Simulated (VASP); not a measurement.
# SnSe2 (P-3m1) in VASP: a series of runs, part 3 of 3

VASP 6.6.1. Earlier steps stand in the parts before.

## (4) Relaxation of shape and atoms at fixed volume, PBE+D3(BJ) (24.04 Å³/atom)

This run uses another cell than the first one, of 24.04 Å³/atom.

Input file INCAR:

```
SYSTEM = SnSe2
ALGO = Normal
EDIFF = 1E-7
EDIFFG = -0.01
ENCUT = 500
GGA = PE
GGA_COMPAT = .False.
IBRION = 2
ISIF = 4
ISMEAR = 0
IVDW = 12
LASPH = .True.
LCHARG = .False.
LREAL = .False.
LWAVE = .False.
NELM = 120
NELMIN = 4
NSW = 50
PREC = Accurate
SIGMA = 0.02
```

Input file KPOINTS:

```
k-points
0
Gamma
  12 12 6
  0 0 0
```

Input file POSCAR:

```
SnSe2
1.0
    3.7838955515      0.0000000000      0.0000000000
   -1.8919477757      3.2769496728      0.0000000000
    0.0000000000      0.0000000000      5.8160196579
Sn Se
1 2
Direct
    0.0000000000      0.0000000000      0.0000000000
    0.3333333333      0.6666666667      0.2710797198
    0.6666666667      0.3333333333      0.7289202802
```

On the command line:

```console
$ cat potpaw_PBE.64/Sn_d/POTCAR potpaw_PBE.64/Se/POTCAR > POTCAR
$ mpirun -np 1 vasp_std > vasp.out
```

It took 6 min on 1 thread of Oxide Virtual Turin-like, shared host; peak memory 0.24 GiB.

Results (log left out):

```
Free energy                  : -12.8666 eV
Energy gained by relaxing    : 3.0 meV/atom
Ionic steps                  : 5
Pressure after relaxing      : 2.4 GPa
Largest force after relaxing : 0.009 eV/Å
Band gap on the k mesh       : 0.06 eV (least direct gap 0.70 eV)
Dispersion energy per atom   : -0.389 eV
```

Forces on the atoms (eV/Å):
```
Sn   0.000  0.000  0.000
Se   0.000  0.000  0.009
Se   0.000  0.000 -0.009
```

The path:
```csv
step,energy change (eV),largest force (eV/Å),pressure (GPa),volume (Å³)
1,0.0000,0.2649,3.58,72.12
2,-0.0050,0.1263,3.11,72.12
3,-0.0064,0.0071,2.72,72.12
4,-0.0079,0.0079,2.62,72.12
5,-0.0089,0.0092,2.44,72.12
```

Final structure:
```
CELL_PARAMETERS angstrom
3.80666 0.00000 0.00000
-1.90333 3.29667 0.00000
0.00000 0.00000 5.74666
ATOMIC_POSITIONS crystal
Sn 0.00000 0.00000 0.00000
Se 0.33333 0.66667 0.27691
Se 0.66667 0.33333 0.72310
```

Levels at points of the mesh, in eV from the valence-band top:
| k point | band 10 | band 11 | band 12 | band 13 | band 14 | band 15 | band 16 | band 17 |
| --- | --- | --- | --- | --- | --- | --- | --- | --- |
| (0.00, 0.00, 0.00) | -0.98 | -0.94 | -0.94 | -0.18 | 0.52 | 2.74 | 4.34 | 4.34 |
| (0.50, 0.00, 0.00) | -3.83 | -3.11 | -2.30 | -0.55 | 1.10 | 3.24 | 4.46 | 4.48 |
| (0.00, 0.00, 0.50) | -1.25 | -1.25 | -0.52 | -0.52 | 2.46 | 2.56 | 3.77 | 3.77 |
| (0.50, 0.00, 0.50) | -2.64 | -2.25 | -1.52 | -1.49 | 0.55 | 3.58 | 4.32 | 5.57 |

Caveat: semilocal functionals underestimate gaps, and a narrow one can read as zero; spin-orbit coupling is left out, which moves the levels of the heavy elements.

## (5) Relaxation of shape and atoms at fixed volume, PBE+D3(BJ) (24.81 Å³/atom)

This run uses another cell than the first one, of 24.81 Å³/atom.

Input file INCAR:

```
  PREC = Accurate
  ENCUT = 500
  EDIFF = 1E-7
  ISMEAR = 0
  SIGMA = 0.02
  LREAL = False
  LASPH = True
  NELM = 120
  ALGO = Normal
  ISIF = 4
  LWAVE = False
  LCHARG = False
  GGA = PE
  IVDW = 12
  IBRION = 2
  NSW = 50
  EDIFFG = -0.01
  GGA_COMPAT = False
  NELMIN = 4
```

Input file KPOINTS:

```
Automatic mesh
0
Gamma
  12 12 6
```

Input file POSCAR:

```
SnSe2
1.0
    3.8007359538      0.0000000000      0.0000000000
   -1.9003679769      3.2915338890      0.0000000000
    0.0000000000      0.0000000000      5.9485707026
Sn Se
1 2
Direct
    0.0000000000      0.0000000000      0.0000000000
    0.3333333333      0.6666666667      0.2651834336
    0.6666666667      0.3333333333      0.7348165664
```

Potentials or basis: VASP PAW PBE potentials, release 64 (Sn_d, Se).

On the command line:

```console
$ cat potpaw_PBE.64/Sn_d/POTCAR potpaw_PBE.64/Se/POTCAR > POTCAR
$ mpirun -np 1 vasp_std > vasp.out
```

OUTCAR:

```text
PREC = Accurate
   ENCUT = 500
   EDIFF = 1E-7
   ISMEAR = 0
   LREAL = False
   LASPH = True
   NELM = 120
   ISIF = 4
   GGA = PE
   IVDW = 12
   IBRION = 2
   NSW = 50
   EDIFFG = -0.01
   NELMIN = 4
 IVDW          = 12

 ion  position               nearest neighbor table
   1  0.000  0.000  0.000-   2 2.70   3 2.70   2 2.70   3 2.70   3 2.70   2 2.70
   2  0.333  0.667  0.265-   1 2.70   1 2.70   1 2.70
   3  0.667  0.333  0.735-   1 2.70   1 2.70   1 2.70

  LATTYP: Found a hexagonal cell.
 ALAT       =     3.8007359538
 C/A-ratio  =     1.5651102247

  Lattice vectors:

 A1 = (   3.8007359538,   0.0000000000,   0.0000000000)
 A2 = (  -1.9003679769,   3.2915338890,   0.0000000000)
 A3 = (   0.0000000000,   0.0000000000,   5.9485707026)
[... 179 lines left out ...]

------------------------ aborting loop because EDIFF is reached ----------------------------------------

 Edisp (eV)   -1.12686

 E8    (eV) :    -0.4931
[... 155 lines left out ...]
--------------------------------------- Ionic step        5  -------------------------------------------

 number of electron      26.0000001 magnetization

 Free energy of the ion-electron system (eV)
  ---------------------------------------------------
  ext. energy  EPLUGINS =         0.00000000
  ---------------------------------------------------
  free energy    TOTEN  =       -11.76316074 eV

  energy without entropy =      -11.76316074  energy(sigma->0) =      -11.76316074

 E-fermi :   5.0032     XC(G=0):  -9.7303

 val. band max:        4.9049634979   @ k =   0.0833   0.0833   0.0000
 cond. band min:       5.0969878763   @ k =   0.0000   0.4167   0.3333
 fundamental gap:      0.1920243784
 Fermi energy:         5.0031988647

 k-point     1 :       0.0000    0.0000    0.0000
  band No.  band energies     occupation
      1     -16.6454      2.00000
      2     -16.6454      2.00000
      3     -16.6102      2.00000
      4     -16.5983      2.00000
      5     -16.5983      2.00000
      6      -9.3019      2.00000
[... 457 lines left out ...]
      4     -16.6011      2.00000
      5     -16.5970      2.00000
      6      -8.9693      2.00000
[... 9 lines left out ...]
     16       9.5281      0.00000
     17       9.8448      0.00000

 [... further k-points ...]

------------------------ aborting loop because EDIFF is reached ----------------------------------------

 Edisp (eV)   -1.12798

 E8    (eV) :    -0.4938
[... 26 lines left out ...]
  FREE ENERGIE OF THE ION-ELECTRON SYSTEM (eV)
  ---------------------------------------------------
  free  energy   TOTEN  =       -12.8911366466 eV

  energy  without entropy=      -12.8911366466  energy(sigma->0) =      -12.89113665

 reached required accuracy - stopping structural energy minimisation
```

CONTCAR:

```text
SnSe2
   1.00000000000000
     3.8255290250618423    0.0000000000000000    0.0000000000000000
    -1.9127645125309212    3.3130053185379791   -0.0000000000000000
    -0.0000000000000000   -0.0000000000000000    5.8717157525569030
  Sn              Se
     1     2
Direct
     0.0000000000000000    0.0000000000000000    0.0000000000000000
     0.3333333332999970    0.6666666667000030    0.2714654248215770
     0.6666666667000030    0.3333333332999970    0.7285345751784230

  0.00000000E+00  0.00000000E+00  0.00000000E+00
  0.00000000E+00  0.00000000E+00  0.00000000E+00
  0.00000000E+00  0.00000000E+00  0.00000000E+00
```

Run time: 5.3 min. Hardware: 1 thread of Oxide Virtual Turin-like, shared host; peak memory 0.25 GiB.

Results:

- Free energy: -12.8911 eV
- Energy gained by relaxing: 3.2 meV/atom
- Ionic steps: 5
- Pressure after relaxing: 1.0 GPa
- Band gap on the k mesh: 0.19 eV (least direct gap 0.74 eV)
- Dispersion energy per atom: -0.376 eV

Forces in eV/Å, atoms in the order of the input:
```
Sn   0.000  0.000  0.000
Se   0.000  0.000 -0.002
Se   0.000  0.000  0.002
```

Step by step:
```tsv
step	energy change (eV)	largest force (eV/Å)	pressure (GPa)	volume (Å³)
1	0.0000	0.2657	2.28	74.42
2	-0.0050	0.1312	1.82	74.42
3	-0.0066	0.0016	1.37	74.42
4	-0.0085	0.0016	1.23	74.42
5	-0.0095	0.0022	1.02	74.42
```

Final structure:
```
Sn Se
1.0
     3.82553    0.00000    0.00000
    -1.91276    3.31301    0.00000
     0.00000    0.00000    5.87172
Sn Se
1 2
Direct
  0.00000 0.00000 0.00000
  0.33333 0.66667 0.27147
  0.66667 0.33333 0.72853
```

Caveat: semilocal functionals underestimate gaps, and a narrow one can read as zero; spin-orbit coupling is left out, which moves the levels of the heavy elements.

## (6) The runs side by side

```tsv
cell	gap on the mesh (eV)	pressure (GPa)	largest force (eV/Å)
relaxed from a = 3.878, b = 3.878, c = 6.069 Å, angles 90.0, 90.0, 120.0°, 3 atoms, atomic positions A	0.48	-0.7	0.01
relaxed from a = 3.889, b = 3.889, c = 6.208 Å, angles 90.0, 90.0, 120.0°, 3 atoms, atomic positions B	0.63	-1.2	0.01
relaxed from a = 3.784, b = 3.784, c = 5.816 Å, angles 90.0, 90.0, 120.0°, 3 atoms, atomic positions C	0.06	2.4	0.01
relaxed from a = 3.801, b = 3.801, c = 5.949 Å, angles 90.0, 90.0, 120.0°, 3 atoms, atomic positions A	0.19	1.0	-
```

Alike in all rows: task relaxation of shape and atoms at fixed volume; level PBE+D3(BJ); potentials or basis VASP PAW PBE potentials, release 64 (Sn_d, Se); no spin polarisation; k mesh 12 × 12 × 6; cutoff (eV) 500; smearing gaussian 0.02 eV.

Caveats: semilocal functionals underestimate gaps, and a narrow one can read as zero; spin-orbit coupling is left out, which moves the levels of the heavy elements.

Total energies depend on the potentials used, so only differences within one code and one set of settings carry meaning.
